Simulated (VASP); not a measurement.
Set up this calculation in VASP 6.6.1, as the native input.

| Item | Value |
| --- | --- |
| Task | single point |
| Functional | PBE |
| Dispersion | D3(BJ) |
| Potentials or basis | VASP PAW PBE potentials, release 64 (Be, Ga_d) |
| Cutoff | 520 eV |
| k mesh | 4 × 4 × 1 |
| Occupations | gaussian, width 0.15 eV |
| Spin | no spin polarisation |
| Dipole correction | no |
| Further INCAR settings | ALGO = Normal; EDIFF = 1e-06; NBANDS = 30; NELMDL = -8 |

The structure of Be12Ga lies in POSCAR:

```
Be12Ga
1.0
    4.5800000000      0.0000000000      0.0000000000
    2.2900000000      3.9663960000      0.0000000000
    0.0000000000      0.0000000000     14.5884300000
Be Ga
12 1
Direct
    0.0000000000      0.0000000000      0.0685474722
    0.5000000000      0.0000000000      0.0685474722
    0.0000000000      0.5000000000      0.0685474722
    0.5000000000      0.5000000000      0.0685474722
   -0.1610552792      0.3305411260      0.1888944869
    0.3338616808      0.3293019658      0.1895574095
   -0.1647586278      0.8323740242      0.1913080434
    0.3338734143      0.8368549182      0.1895574095
    0.0056922523     -0.0042307929      0.3121794463
    0.5047332352     -0.0023752041      0.3136315560
    0.0056828712      0.4986993230      0.3121988452
    0.5010214393      0.4995234969      0.3049945059
    0.6315329780      0.4319331706      0.4738714858
```

These files were run (other wordings do the same):

INCAR

```
SYSTEM = Be12Ga
PREC     = Accurate       ! precision mode
ENCUT    = 520            ! plane-wave cutoff, eV
EDIFF    = 1E-6           ! SCF threshold, eV
ISMEAR   = 0              ! smearing method
SIGMA    = 0.15           ! smearing width, eV
LREAL    = .FALSE.        ! projectors in reciprocal space
LASPH    = .TRUE.         ! aspherical terms in the spheres
NELM     = 120            ! most SCF steps
ALGO     = Normal         ! electronic algorithm
ISIF     = 2              ! what is computed and relaxed
LWAVE    = .FALSE.        ! write WAVECAR
LCHARG   = .TRUE.         ! write CHGCAR
GGA      = PE             ! functional
IVDW     = 12             ! dispersion correction
LELF     = .TRUE.         ! ELF
LVHAR    = .TRUE.       
NBANDS   = 30             ! bands
GGA_COMPAT= .FALSE.      
NELMDL   = -8
```

KPOINTS

```
regular mesh
0
G
  4 4 1
  0 0 0
```

Potentials or basis: VASP PAW PBE potentials, release 64 (Be, Ga_d).

The run is started by

```sh
$ cat potpaw_PBE.64/Be/POTCAR potpaw_PBE.64/Ga_d/POTCAR > POTCAR
$ mpirun -np 1 vasp_std > vasp.out
```

It gave:

```
Largest force              : 0.107 eV/Å
Band gap on the k mesh     : zero (an odd number of electrons rules out a gap without spin polarisation)
Dispersion energy per atom : -0.244 eV
```

Caveat: the k points lie up to 0.40 Å⁻¹ apart, too coarse for converged energies and pressures of a metal; there is no dipole correction, which matters where the two faces differ.

Wall time 88 s on 1 thread of Intel(R) Xeon(R) Platinum 8488C (Sapphire Rapids), with other jobs on the host, peak memory 0.36 GiB.
